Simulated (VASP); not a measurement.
# Ba in VASP: single point with PBEsol

Aim: the single point of Ba with PBEsol.

Everything below comes from runs of VASP 6.6.1. Logs are shortened: lines on timing, memory, paths and dates and some standing lists are left out, and cuts for length are marked.

## Step 1: The cell of the first run

The cell holds a slab with vacuum, 7 atoms: a = 4.880 Å, b = 4.226 Å, c = 40.703 Å, α = 90.00°, β = 90.00°, γ = 54.74°.

## Step 2: Single point, PBEsol

INCAR

```
  PREC = Accurate
  ENCUT = 400
  EDIFF = 1E-6
  ISMEAR = 1
  SIGMA = 0.1
  LREAL = F
  LASPH = T
  NELM = 120
  ALGO = Normal
  ISIF = 2
  LWAVE = F
  LCHARG = T
  LDIPOL = T
  IDIPOL = 3
  DIPOL = 0.5 0.5 0.500
  GGA = PS
  LELF = T
  LVHAR = T
  LVACPOTAV = T
  NBANDS = 44
  GGA_COMPAT = F
  NELMDL = -8
```

KPOINTS

```
regular mesh
0
Gamma
  12 12 1
```

POSCAR

```
Ba
1.0
    4.8798185640      0.0000000000      0.0000000000
    2.4399092820      3.4505527970      0.0000000000
    0.0000000000      0.0000000000     40.7033167840
Ba
7
Direct
    0.0000000000      0.0000000000      0.2471971429
    0.5000000000      0.0000000000      0.3302770787
    0.0000000000      0.0000000000      0.4152069244
    0.5000000000      0.0000000000      0.5000000000
    0.0000000000      0.0000000000      0.5847930602
    0.5000000000      0.0000000000      0.6697229247
    0.0000000000      0.0000000000      0.7528028691
```

Potentials or basis: VASP PAW PBE potentials, release 64 (Ba_sv).

On the command line:

```
> cat potpaw_PBE.64/Ba_sv/POTCAR > POTCAR
> mpirun -np 1 vasp_std > vasp.out
```

OUTCAR:

```text
PREC = Accurate
   ENCUT = 400
   EDIFF = 1E-6
   ISMEAR = 1
   LREAL = F
   LASPH = T
   NELM = 120
   ISIF = 2
   GGA = PS
   NELMDL = -8

 ion  position               nearest neighbor table
   1  0.000  0.000  0.247-   2 4.17   2 4.17
   2  0.500  0.000  0.330-   1 4.17   1 4.17   3 4.23   3 4.23
   3  0.000  0.000  0.415-   4 4.23   4 4.23   2 4.23   2 4.23
   4  0.500  0.000  0.500-   5 4.23   5 4.23   3 4.23   3 4.23
   5  0.000  0.000  0.585-   4 4.23   4 4.23   6 4.23   6 4.23
   6  0.500  0.000  0.670-   7 4.17   7 4.17   5 4.23   5 4.23
   7  0.000  0.000  0.753-   6 4.17   6 4.17

  LATTYP: Found a base centered orthorhombic cell.
 ALAT       =     4.8798185640
 B/A-ratio  =     1.4142135621
 C/A-ratio  =     8.3411537233

  Lattice vectors:

 A1 = (   2.4399092820,  -3.4505527970,   0.0000000000)
 A2 = (   2.4399092820,   3.4505527970,   0.0000000000)
 A3 = (   0.0000000000,   0.0000000000,  40.7033167840)

Analysis of symmetry for initial positions (statically):
=====================================================================
 Subroutine PRICEL returns:
 Original cell was already a primitive cell.

 Routine SETGRP: Setting up the symmetry group for a
 base centered orthorhombic supercell.

 Subroutine GETGRP returns: Found  8 space group operations
 (whereof  8 operations were pure point group operations)
 out of a pool of  8 trial point group operations.

The static configuration has the point symmetry D_2h.

Analysis of symmetry for dynamics (positions and initial velocities):
=====================================================================
 Subroutine PRICEL returns:
 Original cell was already a primitive cell.

 Routine SETGRP: Setting up the symmetry group for a
 base centered orthorhombic supercell.

 Subroutine GETGRP returns: Found  8 space group operations
 (whereof  8 operations were pure point group operations)
 out of a pool of  8 trial point group operations.

The dynamic configuration has the point symmetry D_2h.

 Subroutine INISYM returns: Found  8 space group operations
 (whereof  8 operations are pure point group operations),
 and found     1 'primitive' translations

----------------------------------------------------------------------------------------

                                     Primitive cell

  volume of cell :     685.3654

  direct lattice vectors                    reciprocal lattice vectors
     4.879818564  0.000000000  0.000000000     0.204925652 -0.144904318  0.000000000
     2.439909282  3.450552797  0.000000000     0.000000000  0.289808636  0.000000000
     0.000000000  0.000000000 40.703316784     0.000000000  0.000000000  0.024568022

  length of vectors
     4.879818564  4.226046842 40.703316784     0.250981641  0.289808636  0.024568022

  position of ions in fractional coordinates (direct lattice)
     0.000000000  0.000000000  0.247197143
     0.500000000  0.000000000  0.330277079
     0.000000000  0.000000000  0.415206924
     0.500000000  0.000000000  0.500000000
     0.000000000  0.000000000  0.584793060
     0.500000000  0.000000000  0.669722925
     0.000000000  0.000000000  0.752802869

  ion indices of the primitive-cell ions
   primitive index   ion index
                 1           1
                 2           2
                 3           3
                 4           4
                 5           5
                 6           6
                 7           7

----------------------------------------------------------------------------------------

 KPOINTS: regular mesh

Automatic generation of k-mesh.
 Grid dimensions read from file:
 generate k-points for:   12   12    1

 Generating k-lattice:

  Cartesian coordinates                     Fractional coordinates (reciprocal lattice)
     0.017077138 -0.012075360  0.000000000     0.083333333  0.000000000  0.000000000
     0.000000000  0.024150720  0.000000000     0.000000000  0.083333333  0.000000000
     0.000000000  0.000000000  0.024568022     0.000000000  0.000000000  1.000000000

  Length of vectors
     0.020915137  0.024150720  0.024568022

  Shift w.r.t. Gamma in fractional coordinates (k-lattice)
     0.000000000  0.000000000  0.000000000

 Subroutine IBZKPT returns following result:
 ===========================================

 Found     43 irreducible k-points:

 Following reciprocal coordinates:
            Coordinates               Weight
  0.000000  0.000000  0.000000      1.000000
  0.083333  0.000000  0.000000      4.000000
  0.166667  0.000000  0.000000      4.000000
  0.250000  0.000000  0.000000      4.000000
  0.333333  0.000000  0.000000      4.000000
  0.416667  0.000000  0.000000      4.000000
[... 16 lines left out ...]
 -0.416667  0.166667  0.000000      4.000000
 -0.333333  0.166667  0.000000      4.000000
 [... further k-points ...]
   k-points           NKPTS =     43   k-points in BZ     NKDIM =     43   number of bands    NBANDS=     44
   number of dos      NEDOS =    301   number of ions     NIONS =      7
   total plane-waves  NPLWV = 241920
   dimension x,y,z NGX =    32 NGY =   28 NGZ =  270
   dimension x,y,z NGXF=    64 NGYF=   56 NGZF=  540
   ions per type =               7
   NGX,Y,Z   is equivalent  to a cutoff of  10.90, 11.01, 11.03 a.u.
   NGXF,Y,Z  is equivalent  to a cutoff of  21.80, 22.03, 22.06 a.u.
 SYSTEM =  unknown system
   PREC   = accura    normal or accurate (medium, high low for compatibility)
   ISTART =      0    job   : 0-new  1-cont  2-samecut
   ICHARG =      2    charge: 1-file 2-atom 10-const
   ISPIN  =      1    spin polarized calculation?
   LNONCOLLINEAR =      F non collinear calculations
   LSORBIT =      F    spin-orbit coupling
   LASPH  =      T    aspherical Exc in radial PAW
   ENCUT  =  400.0 eV  29.40 Ry    5.42 a.u.   7.96  6.89 66.38*2*pi/ulx,y,z
   NELM   =    120;   NELMIN=  2; NELMDL= -8     # of ELM steps
   EDIFF  = 0.1E-05   stopping-criterion for ELM
   LREAL  =      F    real-space projection
   EDIFFG = 0.1E-04   stopping-criterion for IOM
   NSW    =      0    number of steps for IOM
   IBRION =     -1    ionic relax: 0-MD 1-quasi-New 2-CG
   NFREE  =      0    steps in history (QN), initial steepest desc. (CG)
   ISIF   =      2    stress and relaxation
   ISYM   =      2    0-nonsym 1-usesym 2-fastsym
   POTIM  = 0.5000    time-step for ionic-motion
   TEBEG  =    0.0;   TEEND  =   0.0 temperature during run
   PSTRESS=    0.0 pullay stress
   NELECT =      70.0000    total number of electrons
   NUPDOWN=      -1.0000    fix difference up-down
   EMIN   =  10.00;   EMAX   =-10.00  energy-range for DOS
   EFERMI =   0.00;   METHOD = LEGACY
   ISMEAR =     1;   SIGMA  =   0.10  broadening in eV -4-tet -1-fermi 0-gaus
   EFERMI_NEDOS =   21; number of points for ismear=-14 and -15
   IALGO  =     38    algorithm
   IMIX   =      4    mixing-type and parameters
     AMIX     =   0.40;   BMIX     =  1.00
     AMIX_MAG =   1.60;   BMIX_MAG =  1.00
  volume/ion in A,a.u.               =      97.91       660.72
  Fermi-wavevector in a.u.,A,eV,Ry     =   0.765244  1.446102  7.967557  0.585599
  Thomas-Fermi vector in A             =   1.865323
   LORBIT       =      0    0 simple, 1 ext, 2 COOP (PROOUT), +10 PAW based schemes
   GGA     = PS    functional components
   LHFCALC =     F    Hartree Fock is set to
   AEXX    =    0.0000 exact exchange contribution
   IVDW    =     0    specifies the selected vdW correction
   LEPSILON=     F    determine dielectric tensor
   LRPA    =     F    only Hartree local field effects (RPA)
 non-spin polarized calculation
 Methfessel and Paxton  Order N= 1 SIGMA  =   0.10
  energy-cutoff  :      400.00
  volume of cell :      685.37
 maximum number of plane-waves:     12504
   NGX = 15   NGY = 13   NGZ =133

 dipolmoment           0.000000      0.000000     -0.000000 electrons x Angstroem

 number of electron      70.0000004 magnetization

 dipolmoment           0.000000      0.000000      0.000000 electrons x Angstroem

 Free energy of the ion-electron system (eV)
  ---------------------------------------------------
  ext. energy  EPLUGINS =         0.00000000
  ---------------------------------------------------
  free energy    TOTEN  =       -14.26772622 eV

  energy without entropy =      -14.26303106  energy(sigma->0) =      -14.26616116

 E-fermi :   0.1481     XC(G=0):  -4.9982

 val. band max:        0.1410076597   @ k =  -0.2500   0.3333   0.0000
 cond. band min:       0.1500068824   @ k =  -0.4167   0.2500   0.0000
 fundamental gap:      0.0089992227
 Fermi energy:         0.1481135598

 k-point     1 :       0.0000    0.0000    0.0000
  band No.  band energies     occupation
      1     -28.9332      2.00000
      2     -28.9331      2.00000
      3     -28.5580      2.00000
      4     -28.5470      2.00000
      5     -28.5061      2.00000
      6     -28.4776      2.00000
[... 36 lines left out ...]
     43       1.3522     -0.00000
     44       1.5322     -0.00000

 k-point     2 :       0.0833    0.0000    0.0000
  band No.  band energies     occupation
      1     -28.9311      2.00000
      2     -28.9310      2.00000
      3     -28.5552      2.00000
      4     -28.5447      2.00000
      5     -28.5044      2.00000
      6     -28.4758      2.00000
[... 36 lines left out ...]
     43       1.2871     -0.00000
     44       1.4648     -0.00000

 k-point     3 :       0.1667    0.0000    0.0000
  band No.  band energies     occupation
      1     -28.9254      2.00000
      2     -28.9254      2.00000
      3     -28.5474      2.00000
      4     -28.5384      2.00000
      5     -28.5000      2.00000
      6     -28.4709      2.00000
[... 976 lines left out ...]
     43       0.9801     -0.00000
     44       1.0708     -0.00000

 k-point    24 :      -0.3333    0.1667    0.0000
  band No.  band energies     occupation
      1     -28.8965      2.00000
      2     -28.8964      2.00000
      3     -28.5092      2.00000
      4     -28.5071      2.00000
      5     -28.4774      2.00000
      6     -28.4444      2.00000
[... 36 lines left out ...]
     43       0.9471     -0.00000
     44       0.9675     -0.00000

 [... further k-points ...]

------------------------ aborting loop because EDIFF is reached ----------------------------------------

  FORCE on cell =-STRESS in cart. coord.  units (eV):
  Direction    XX          YY          ZZ          XY          YZ          ZX
  --------------------------------------------------------------------------------------
  -------------------------------------------------------------------------------------
  Total       -0.1725162      0.3493862      0.1647178     -0.0000000      0.0000000      0.0000000
  in kB       -0.4032907      0.8167594      0.3850604     -0.0000000      0.0000000      0.0000000
  external PRESSURE =       0.2661764 kB  Pullay stress =       0.0000000 kB

 VOLUME and BASIS-vectors are now :
 -----------------------------------------------------------------------------
  energy-cutoff  :      400.00
  volume of cell :      685.37
      direct lattice vectors                 reciprocal lattice vectors
     4.879818564  0.000000000  0.000000000     0.204925652 -0.144904318  0.000000000
     2.439909282  3.450552797  0.000000000     0.000000000  0.289808636  0.000000000
     0.000000000  0.000000000 40.703316784     0.000000000  0.000000000  0.024568022

 POSITION                                       TOTAL-FORCE (eV/Angst)
 -----------------------------------------------------------------------------------
      0.00000      0.00000     10.06174         0.000000      0.000000     -0.011206
      2.43991      0.00000     13.44337        -0.000000      0.000000      0.002241
      0.00000      0.00000     16.90030        -0.000000      0.000000      0.002690
      2.43991      0.00000     20.35166         0.000000      0.000000      0.000000
      0.00000      0.00000     23.80302        -0.000000      0.000000     -0.002690
      2.43991      0.00000     27.25994         0.000000      0.000000     -0.002241
      0.00000      0.00000     30.64157         0.000000     -0.000000      0.011206
 -----------------------------------------------------------------------------------
    total drift:                                0.000000      0.000000      0.000003

  FREE ENERGIE OF THE ION-ELECTRON SYSTEM (eV)
  ---------------------------------------------------
  free  energy   TOTEN  =       -14.2677262180 eV

  energy  without entropy=      -14.2630310586  energy(sigma->0) =      -14.26616116

 vacuum level on the upper side and lower side of the slab         2.587         2.587
```

Wall time 27 min (1 thread of Oxide Virtual Turin-like, shared host); peak memory 0.9 GiB.

Results:

```
Free energy            : -14.2677 eV
Largest force          : 0.011 eV/Å
Band gap on the k mesh : zero (bands 35 and 36 overlap by 0.78 eV)
```

Forces on the atoms (eV/Å):
```
Ba   0.000  0.000 -0.011
Ba   0.000  0.000  0.002
Ba   0.000  0.000  0.003
Ba   0.000  0.000  0.000
Ba   0.000  0.000 -0.003
Ba   0.000  0.000 -0.002
Ba   0.000  0.000  0.011
```

Levels at points of the mesh, in eV from the Fermi level:
| k point | band 32 | band 33 | band 34 | band 35 | band 36 | band 37 | band 38 | band 39 |
| --- | --- | --- | --- | --- | --- | --- | --- | --- |
| (0.00, 0.00, 0.00) | -1.81 | -1.41 | -1.12 | -0.98 | 0.42 | 0.42 | 0.67 | 0.72 |
| (0.50, 0.00, 0.00) | -0.75 | -0.56 | -0.53 | -0.41 | 0.38 | 0.46 | 0.58 | 0.64 |
| (0.00, 0.50, 0.00) | -0.59 | -0.52 | -0.50 | -0.44 | -0.35 | -0.32 | -0.16 | 0.22 |

Caveat: the PAW data sets were made with another functional, which shifts forces and pressure a little; spin-orbit coupling is left out, which moves the levels of the heavy elements.
